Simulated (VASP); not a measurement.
# TlCl (Pm-3m) in VASP: notebook

TlCl is run at these levels: PBE, r2SCAN, HSE06; tasks: single point.

All numbers are computed with VASP 6.6.1; they aren't measurements. Logs are shortened: lines on timing, memory, paths and dates and some standing lists are left out, and cuts for length are marked.

## (1) The cell of the first run

The structure is cubic, space group Pm-3m (No. 221). Conventional cell: a = 3.794 Å, b = 3.794 Å, c = 3.794 Å, α = 90.00°, β = 90.00°, γ = 90.00°. Tl (site symmetry m-3m) has 8 Cl at 3.29 Å and 6 Tl at 3.79 Å within 4.3 Å. Within 4.3 Å of Cl (site symmetry m-3m) lie 8 Tl at 3.29 Å and 6 Cl at 3.79 Å.

## (2) Single point, PBE

INCAR reads:

```
SYSTEM = TlCl
ALGO = Normal
EDIFF = 1E-6
ENCUT = 500
GGA = PE
GGA_COMPAT = .FALSE.
ISIF = 2
ISMEAR = 0
LASPH = .TRUE.
LCHARG = .FALSE.
LREAL = .FALSE.
LWAVE = .FALSE.
NBANDS = 17
NELM = 120
PREC = Accurate
SIGMA = 0.01
```

KPOINTS reads:

```
k-points
0
G
  6 6 6
  0 0 0
```

POSCAR reads:

```
TlCl
1.0
    3.7936346945      0.0000000000      0.0000000000
    0.0000000000      3.7936346945      0.0000000000
    0.0000000000      0.0000000000      3.7936346945
Tl Cl
1 1
Direct
    0.0000000000      0.0000000000      0.0000000000
    0.5000000000      0.5000000000      0.5000000000
```

Potentials or basis: VASP PAW PBE potentials, release 64 (Tl_d, Cl).

Command:

```
cat potpaw_PBE.64/Tl_d/POTCAR potpaw_PBE.64/Cl/POTCAR > POTCAR
mpirun -np 1 vasp_std > vasp.out
```

OUTCAR:

```text
SYSTEM = TlCl
   EDIFF = 1E-6
   ENCUT = 500
   GGA = PE
   ISIF = 2
   ISMEAR = 0
   LASPH = .TRUE.
   LREAL = .FALSE.
   NELM = 120
   PREC = Accurate

 ion  position               nearest neighbor table
   1  0.000  0.000  0.000-   2 3.29   2 3.29   2 3.29   2 3.29   2 3.29   2 3.29   2 3.29   2 3.29

   2  0.500  0.500  0.500-   1 3.29   1 3.29   1 3.29   1 3.29   1 3.29   1 3.29   1 3.29   1 3.29

  LATTYP: Found a simple cubic cell.
 ALAT       =     3.7936346945

  Lattice vectors:

 A1 = (   3.7936346945,   0.0000000000,   0.0000000000)
 A2 = (   0.0000000000,   3.7936346945,   0.0000000000)
 A3 = (   0.0000000000,   0.0000000000,   3.7936346945)

Analysis of symmetry for initial positions (statically):
=====================================================================
 Subroutine PRICEL returns:
 Original cell was already a primitive cell.

 Routine SETGRP: Setting up the symmetry group for a
 simple cubic supercell.

 Subroutine GETGRP returns: Found 48 space group operations
 (whereof 48 operations were pure point group operations)
 out of a pool of 48 trial point group operations.

The static configuration has the point symmetry O_h .

Analysis of symmetry for dynamics (positions and initial velocities):
=====================================================================
 Subroutine PRICEL returns:
 Original cell was already a primitive cell.

 Routine SETGRP: Setting up the symmetry group for a
 simple cubic supercell.

 Subroutine GETGRP returns: Found 48 space group operations
 (whereof 48 operations were pure point group operations)
 out of a pool of 48 trial point group operations.

The dynamic configuration has the point symmetry O_h .

 Subroutine INISYM returns: Found 48 space group operations
 (whereof 48 operations are pure point group operations),
 and found     1 'primitive' translations

----------------------------------------------------------------------------------------

                                     Primitive cell

  volume of cell :      54.5967

  direct lattice vectors                    reciprocal lattice vectors
     3.793634695  0.000000000  0.000000000     0.263599445  0.000000000  0.000000000
     0.000000000  3.793634695  0.000000000     0.000000000  0.263599445  0.000000000
     0.000000000  0.000000000  3.793634695     0.000000000  0.000000000  0.263599445

  length of vectors
     3.793634695  3.793634695  3.793634695     0.263599445  0.263599445  0.263599445

  position of ions in fractional coordinates (direct lattice)
     0.000000000  0.000000000  0.000000000
     0.500000000  0.500000000  0.500000000

  ion indices of the primitive-cell ions
   primitive index   ion index
                 1           1
                 2           2

----------------------------------------------------------------------------------------

 KPOINTS: k-points

Automatic generation of k-mesh.
 Grid dimensions read from file:
 generate k-points for:    6    6    6

 Generating k-lattice:

  Cartesian coordinates                     Fractional coordinates (reciprocal lattice)
     0.043933241  0.000000000  0.000000000     0.166666667  0.000000000  0.000000000
     0.000000000  0.043933241  0.000000000     0.000000000  0.166666667  0.000000000
     0.000000000  0.000000000  0.043933241     0.000000000  0.000000000  0.166666667

  Length of vectors
     0.043933241  0.043933241  0.043933241

  Shift w.r.t. Gamma in fractional coordinates (k-lattice)
     0.000000000  0.000000000  0.000000000

 Subroutine IBZKPT returns following result:
 ===========================================

 Found     20 irreducible k-points:

 Following reciprocal coordinates:
            Coordinates               Weight
  0.000000  0.000000  0.000000      1.000000
  0.166667  0.000000  0.000000      6.000000
  0.333333  0.000000  0.000000      6.000000
  0.500000  0.000000  0.000000      3.000000
  0.166667  0.166667  0.000000     12.000000
  0.333333  0.166667  0.000000     24.000000
[... 12 lines left out ...]
  0.500000  0.500000  0.333333      6.000000
  0.500000  0.500000  0.500000      1.000000
   k-points           NKPTS =     20   k-points in BZ     NKDIM =     20   number of bands    NBANDS=     17
   number of dos      NEDOS =    301   number of ions     NIONS =      2
   total plane-waves  NPLWV =  21952
   dimension x,y,z NGX =    28 NGY =   28 NGZ =   28
   dimension x,y,z NGXF=    56 NGYF=   56 NGZF=   56
   ions per type =               1   1
   NGX,Y,Z   is equivalent  to a cutoff of  12.27, 12.27, 12.27 a.u.
   NGXF,Y,Z  is equivalent  to a cutoff of  24.54, 24.54, 24.54 a.u.
 SYSTEM =  TlCl
   PREC   = accura    normal or accurate (medium, high low for compatibility)
   ISTART =      0    job   : 0-new  1-cont  2-samecut
   ICHARG =      2    charge: 1-file 2-atom 10-const
   ISPIN  =      1    spin polarized calculation?
   LNONCOLLINEAR =      F non collinear calculations
   LSORBIT =      F    spin-orbit coupling
   LASPH  =      T    aspherical Exc in radial PAW
   ENCUT  =  500.0 eV  36.75 Ry    6.06 a.u.   6.92  6.92  6.92*2*pi/ulx,y,z
   NELM   =    120;   NELMIN=  2; NELMDL= -5     # of ELM steps
   EDIFF  = 0.1E-05   stopping-criterion for ELM
   LREAL  =      F    real-space projection
[... 7 lines left out ...]
   TEBEG  =    0.0;   TEEND  =   0.0 temperature during run
   PSTRESS=    0.0 pullay stress
   NELECT =      20.0000    total number of electrons
   NUPDOWN=      -1.0000    fix difference up-down
   EMIN   =  10.00;   EMAX   =-10.00  energy-range for DOS
   EFERMI =   0.00;   METHOD = LEGACY
   ISMEAR =     0;   SIGMA  =   0.01  broadening in eV -4-tet -1-fermi 0-gaus
   EFERMI_NEDOS =   21; number of points for ismear=-14 and -15
   IALGO  =     38    algorithm
   IMIX   =      4    mixing-type and parameters
     AMIX     =   0.40;   BMIX     =  1.00
     AMIX_MAG =   1.60;   BMIX_MAG =  1.00
  volume/ion in A,a.u.               =      27.30       184.22
  Fermi-wavevector in a.u.,A,eV,Ry     =   1.171375  2.213578 18.668821  1.372120
  Thomas-Fermi vector in A             =   2.307820
   LORBIT       =      0    0 simple, 1 ext, 2 COOP (PROOUT), +10 PAW based schemes
   GGA     = PE    functional components
   LHFCALC =     F    Hartree Fock is set to
   AEXX    =    0.0000 exact exchange contribution
   IVDW    =     0    specifies the selected vdW correction
   LEPSILON=     F    determine dielectric tensor
   LRPA    =     F    only Hartree local field effects (RPA)
 non-spin polarized calculation
 Gauss-broadening in eV      SIGMA  =   0.01
  energy-cutoff  :      500.00
  volume of cell :       54.60
 maximum number of plane-waves:      1409
 NGX is ok and might be reduce to    28
   NGX = 13   NGY = 13   NGZ = 13

 number of electron      20.0000002 magnetization

 Free energy of the ion-electron system (eV)
  ---------------------------------------------------
  ext. energy  EPLUGINS =         0.00000000
  ---------------------------------------------------
  free energy    TOTEN  =        -5.98475783 eV

  energy without entropy =       -5.98475783  energy(sigma->0) =       -5.98475783

 E-fermi :   3.1728     XC(G=0):  -9.2942

 val. band max:        3.0856026919   @ k =   0.5000   0.0000   0.0000
 cond. band min:       5.0848357860   @ k =   0.5000   0.0000   0.0000
 fundamental gap:      1.9992330941
 Fermi energy:         3.1727832424

 k-point     1 :       0.0000    0.0000    0.0000
  band No.  band energies     occupation
      1     -10.9035      2.00000
      2      -6.9261      2.00000
      3      -6.9261      2.00000
      4      -6.6579      2.00000
      5      -6.6579      2.00000
      6      -6.6579      2.00000
[... 9 lines left out ...]
     16      15.9400      0.00000
     17      17.3032      0.00000

 k-point     2 :       0.1667    0.0000    0.0000
  band No.  band energies     occupation
      1     -10.8375      2.00000
      2      -6.9220      2.00000
      3      -6.8783      2.00000
      4      -6.6810      2.00000
      5      -6.6810      2.00000
      6      -6.6558      2.00000
[... 9 lines left out ...]
     16      17.1433      0.00000
     17      17.2667      0.00000

 k-point     3 :       0.3333    0.0000    0.0000
  band No.  band energies     occupation
      1     -10.6983      2.00000
      2      -6.9138      2.00000
      3      -6.7878      2.00000
      4      -6.7264      2.00000
      5      -6.7264      2.00000
      6      -6.6516      2.00000
[... 9 lines left out ...]
     16      15.4984      0.00000
     17      17.2363      0.00000

 k-point     4 :       0.5000    0.0000    0.0000
  band No.  band energies     occupation
      1     -10.6247      2.00000
      2      -6.9096      2.00000
      3      -6.7487      2.00000
      4      -6.7487      2.00000
      5      -6.7462      2.00000
      6      -6.6495      2.00000
[... 9 lines left out ...]
     16      17.2129      0.00000
     17      17.2302      0.00000

 k-point     5 :       0.1667    0.1667    0.0000
  band No.  band energies     occupation
      1     -10.7798      2.00000
      2      -6.8972      2.00000
      3      -6.8490      2.00000
      4      -6.6961      2.00000
      5      -6.6814      2.00000
      6      -6.6742      2.00000
[... 9 lines left out ...]
     16      15.6060      0.00000
     17      16.0309      0.00000

 k-point     6 :       0.3333    0.1667    0.0000
  band No.  band energies     occupation
      1     -10.6592      2.00000
      2      -6.8819      2.00000
      3      -6.7604      2.00000
      4      -6.7225      2.00000
      5      -6.7213      2.00000
      6      -6.6711      2.00000
[... 9 lines left out ...]
     16      15.8018      0.00000
     17      15.8256      0.00000

 k-point     7 :       0.5000    0.1667    0.0000
  band No.  band energies     occupation
      1     -10.5962      2.00000
      2      -6.8766      2.00000
      3      -6.7423      2.00000
      4      -6.7348      2.00000
      5      -6.7153      2.00000
      6      -6.6681      2.00000
[... 9 lines left out ...]
     16      16.0603      0.00000
     17      16.6889      0.00000

 k-point     8 :       0.3333    0.3333    0.0000
  band No.  band energies     occupation
      1     -10.5793      2.00000
      2      -6.8456      2.00000
      3      -6.7138      2.00000
      4      -6.7104      2.00000
      5      -6.7068      2.00000
      6      -6.6785      2.00000
[... 9 lines left out ...]
     16      14.9977      0.00000
     17      16.4077      0.00000
[... 123 lines left out ...]
      1     -10.4936      2.00000
      2      -6.7813      2.00000
      3      -6.7763      2.00000
      4      -6.7374      2.00000
      5      -6.7009      2.00000
      6      -6.6279      2.00000
[... 9 lines left out ...]
     16      14.8250      0.00000
     17      18.0562      0.00000

 k-point    16 :       0.5000    0.5000    0.1667
  band No.  band energies     occupation
      1     -10.4584      2.00000
      2      -6.7606      2.00000
      3      -6.7595      2.00000
      4      -6.7595      2.00000
      5      -6.7231      2.00000
      6      -6.5824      2.00000
[... 9 lines left out ...]
     16      14.9667      0.00000
     17      17.5494      0.00000

 k-point    17 :       0.3333    0.3333    0.3333
  band No.  band energies     occupation
      1     -10.4464      2.00000
      2      -6.8038      2.00000
      3      -6.8038      2.00000
      4      -6.7169      2.00000
      5      -6.6700      2.00000
      6      -6.6700      2.00000
[... 9 lines left out ...]
     16      14.5866      0.00000
     17      19.3254      0.00000

 k-point    18 :       0.5000    0.3333    0.3333
  band No.  band energies     occupation
      1     -10.3999      2.00000
      2      -6.8341      2.00000
      3      -6.7999      2.00000
      4      -6.7546      2.00000
      5      -6.6680      2.00000
      6      -6.6128      2.00000
[... 9 lines left out ...]
     16      15.3893      0.00000
     17      19.8103      0.00000

 k-point    19 :       0.5000    0.5000    0.3333
  band No.  band energies     occupation
      1     -10.3511      2.00000
      2      -6.8298      2.00000
      3      -6.8298      2.00000
      4      -6.8143      2.00000
      5      -6.6396      2.00000
      6      -6.5801      2.00000
[... 9 lines left out ...]
     16      15.7298      0.00000
     17      20.0312      0.00000

 k-point    20 :       0.5000    0.5000    0.5000
  band No.  band energies     occupation
      1     -10.2944      2.00000
      2      -6.8637      2.00000
      3      -6.8637      2.00000
      4      -6.8637      2.00000
      5      -6.5790      2.00000
      6      -6.5790      2.00000
[... 9 lines left out ...]
     16      16.1061      0.00000
     17      20.1528      0.00000

------------------------ aborting loop because EDIFF is reached ----------------------------------------

  FORCE on cell =-STRESS in cart. coord.  units (eV):
  Direction    XX          YY          ZZ          XY          YZ          ZX
  --------------------------------------------------------------------------------------
  -------------------------------------------------------------------------------------
  Total        0.7478168      0.7478168      0.7478168     -0.0000000     -0.0000000     -0.0000000
  in kB       21.9451875     21.9451875     21.9451875     -0.0000000     -0.0000000     -0.0000000
  external PRESSURE =      21.9451875 kB  Pullay stress =       0.0000000 kB

 VOLUME and BASIS-vectors are now :
 -----------------------------------------------------------------------------
  energy-cutoff  :      500.00
  volume of cell :       54.60
      direct lattice vectors                 reciprocal lattice vectors
     3.793634695  0.000000000  0.000000000     0.263599445  0.000000000  0.000000000
     0.000000000  3.793634695  0.000000000     0.000000000  0.263599445  0.000000000
     0.000000000  0.000000000  3.793634695     0.000000000  0.000000000  0.263599445

 POSITION                                       TOTAL-FORCE (eV/Angst)
 -----------------------------------------------------------------------------------
      0.00000      0.00000      0.00000         0.000000      0.000000      0.000000
      1.89682      1.89682      1.89682         0.000000      0.000000      0.000000
 -----------------------------------------------------------------------------------
    total drift:                               -0.000000      0.000000      0.000000

  FREE ENERGIE OF THE ION-ELECTRON SYSTEM (eV)
  ---------------------------------------------------
  free  energy   TOTEN  =        -5.9847578294 eV

  energy  without entropy=       -5.9847578294  energy(sigma->0) =       -5.98475783
```

Wall time 5.6 s (1 thread of Intel Xeon 6975P-C (Granite Rapids), shared host); peak memory 0.16 GiB.

Results:

| Quantity | Value |
| --- | --- |
| Free energy | -5.9848 eV |
| Pressure | 2.2 GPa |
| Band gap on the k mesh | 2.00 eV, direct |

Caveat: spin-orbit coupling is left out, which moves the levels of the heavy elements. PBE gaps usually lie below the measured ones, often by a third to a half.

## (3) Single point, r2SCAN

POSCAR is that of step 2.

INCAR.step1 reads:

```
SYSTEM = TlCl
PREC = Accurate ; ENCUT = 550
ISMEAR = 0 ; SIGMA = 0.01
LREAL = .FALSE. ; LASPH = .TRUE.
NELM = 120 ; NBANDS = 17
GGA = PE ; ALGO = Normal
EDIFF = 1E-5 ; LWAVE = .TRUE.
LCHARG = .FALSE. ; GGA_COMPAT = .FALSE.
```

INCAR.step2 reads:

```
SYSTEM = TlCl
PREC = Accurate ; ENCUT = 550
EDIFF = 1E-6 ; ISMEAR = 0
SIGMA = 0.01 ; LREAL = .FALSE.
LASPH = .TRUE. ; NELM = 120
ALGO = Normal ; ISIF = 2
LWAVE = .FALSE. ; LCHARG = .TRUE.
METAGGA = R2SCAN ; LMIXTAU = .TRUE.
LELF = .TRUE. ; LVHAR = .TRUE.
NBANDS = 17 ; ISTART = 1
GGA_COMPAT = .FALSE.
```

KPOINTS reads:

```
regular mesh
0
G
  4 4 4
  0 0 0
```

Potentials or basis: VASP PAW PBE potentials, release 64 (Tl_d, Cl).

Command:

```
cat potpaw_PBE.64/Tl_d/POTCAR potpaw_PBE.64/Cl/POTCAR > POTCAR
cp INCAR.step1 INCAR
mpirun -np 1 vasp_std > vasp.out
cp INCAR.step2 INCAR
mpirun -np 1 vasp_std > vasp.out
```

It took 19 s on 1 thread of Intel Xeon 6975P-C (Granite Rapids), shared host; peak memory 0.16 GiB.

Results (log left out):

| Item | Value |
| --- | --- |
| Free energy | -61.5366 eV |
| Pressure | 1.1 GPa |
| Band gap on the k mesh | 2.42 eV, direct |

Levels at points of the mesh, in eV from the valence-band top:
| k point | band 6 | band 7 | band 8 | band 9 | band 10 | band 11 | band 12 | band 13 | band 14 | band 15 |
| --- | --- | --- | --- | --- | --- | --- | --- | --- | --- | --- |
| (0.00, 0.00, 0.00) | -10.09 | -4.59 | -1.77 | -1.77 | -1.77 | 8.28 | 8.28 | 8.46 | 8.46 | 8.46 |
| (0.50, 0.00, 0.00) | -10.08 | -5.72 | -1.31 | -1.31 | 0.00 | 2.42 | 7.04 | 7.04 | 9.21 | 12.27 |
| (0.50, 0.50, 0.00) | -10.02 | -3.39 | -3.30 | -3.30 | -1.27 | 5.32 | 5.32 | 9.05 | 9.11 | 12.07 |
| (0.50, 0.50, 0.50) | -10.02 | -2.29 | -2.29 | -2.29 | -2.10 | 2.78 | 2.78 | 2.78 | 13.92 | 13.92 |

Caveat: the PAW data sets were made with another functional, which shifts forces and pressure a little; spin-orbit coupling is left out, which moves the levels of the heavy elements. r2SCAN opens gaps a little over a GGA but as a rule still falls short of measured ones.

## (4) Single point, r2SCAN

POSCAR is that of step 3.

INCAR.step1 reads:

```
PREC     = Accurate       # precision mode
ENCUT    = 550            # plane-wave cutoff, eV
ISMEAR   = 0              # smearing method
SIGMA    = 0.01           # smearing width, eV
LREAL    = F              # projectors in reciprocal space
LASPH    = T              # aspherical terms in the spheres
NELM     = 120            # most SCF steps
NBANDS   = 17             # bands
GGA      = PE             # functional
ALGO     = Normal         # electronic algorithm
EDIFF    = 1E-5           # SCF threshold, eV
LWAVE    = T              # write WAVECAR
LCHARG   = F              # write CHGCAR
GGA_COMPAT= F
```

INCAR.step2 reads:

```
PREC     = Accurate       # precision mode
ENCUT    = 550            # plane-wave cutoff, eV
EDIFF    = 1E-6           # SCF threshold, eV
ISMEAR   = 0              # smearing method
SIGMA    = 0.01           # smearing width, eV
LREAL    = F              # projectors in reciprocal space
LASPH    = T              # aspherical terms in the spheres
NELM     = 120            # most SCF steps
ALGO     = Normal         # electronic algorithm
ISIF     = 2              # what is computed and relaxed
LWAVE    = F              # write WAVECAR
LCHARG   = F              # write CHGCAR
METAGGA  = R2SCAN         # meta-GGA
LMIXTAU  = T            
NBANDS   = 17             # bands
ISTART   = 1            
GGA_COMPAT= F
```

KPOINTS reads:

```
regular mesh
0
Gamma
  4 4 4
```

Command:

```
cat potpaw_PBE.64/Tl_d/POTCAR potpaw_PBE.64/Cl/POTCAR > POTCAR
cp INCAR.step1 INCAR
mpirun -np 1 vasp_std > vasp.out
cp INCAR.step2 INCAR
mpirun -np 1 vasp_std > vasp.out
```

Run time: 19 s. Hardware: 1 thread of Intel Xeon 6975P-C (Granite Rapids), shared host; peak memory 0.17 GiB.

It converged, with:

```
Free energy            : -61.5366 eV
Pressure               : 1.1 GPa
Band gap on the k mesh : 2.42 eV, direct
```

Levels at points of the mesh, in eV from the valence-band top:
| k point | band 7 | band 8 | band 9 | band 10 | band 11 | band 12 | band 13 | band 14 |
| --- | --- | --- | --- | --- | --- | --- | --- | --- |
| (0.00, 0.00, 0.00) | -4.59 | -1.77 | -1.77 | -1.77 | 8.28 | 8.28 | 8.46 | 8.46 |
| (0.50, 0.00, 0.00) | -5.72 | -1.31 | -1.31 | 0.00 | 2.42 | 7.04 | 7.04 | 9.21 |
| (0.50, 0.50, 0.00) | -3.39 | -3.30 | -3.30 | -1.27 | 5.32 | 5.32 | 9.05 | 9.11 |
| (0.50, 0.50, 0.50) | -2.29 | -2.29 | -2.29 | -2.10 | 2.78 | 2.78 | 2.78 | 13.92 |

Caveat: the PAW data sets were made with another functional, which shifts forces and pressure a little; spin-orbit coupling is left out, which moves the levels of the heavy elements.

[end of part 1 of 2]
